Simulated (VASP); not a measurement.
A run of VASP 6.6.1 is set up as follows.

INCAR

```
PREC = Accurate
ENCUT = 400
EDIFF = 1E-6
ISMEAR = -1
SIGMA = 0.02
LREAL = False
LASPH = True
NELM = 120
ALGO = Normal
ISIF = 2
LWAVE = False
LCHARG = False
LDIPOL = True
IDIPOL = 3
DIPOL = 0.5 0.5 0.306
GGA = PE
NBANDS = 15
GGA_COMPAT = False
NELMDL = -8
```

KPOINTS

```
regular mesh
0
Gamma
  12 12 1
```

The input POSCAR:

```
SiS2
1.0
    3.2303323008      0.0000000000      0.0000000000
   -1.6151661504      2.7975498352      0.0000000000
    0.0000000000      0.0000000000     29.3693756800
Si S
1 2
Direct
    0.3333333333      0.6666666667      0.3064416519
    0.6666666667      0.3333333333      0.3557249213
    0.6666666667      0.3333333333      0.2571583826
```

Potentials or basis: VASP PAW PBE potentials, release 64 (Si, S).

Run with:

```sh
$ cat potpaw_PBE.64/Si/POTCAR potpaw_PBE.64/S/POTCAR > POTCAR
$ mpirun -np 1 vasp_std > vasp.out
```

What does it give for the largest force?

0.231 eV/Å.

Predict the band gap on the k mesh.

0.18 eV (least direct gap 1.07 eV).

Forces on the atoms (eV/Å):
```
Si   0.000  0.000  0.000
S    0.000  0.000  0.231
S    0.000  0.000 -0.231
```

Caveat: semilocal functionals underestimate gaps, and a narrow one can read as zero.

The PBE single point behind this (3 atoms in its input) took 1.7 min on one MPI rank of Intel Xeon 8481C. The host was shared, so the time is rough.
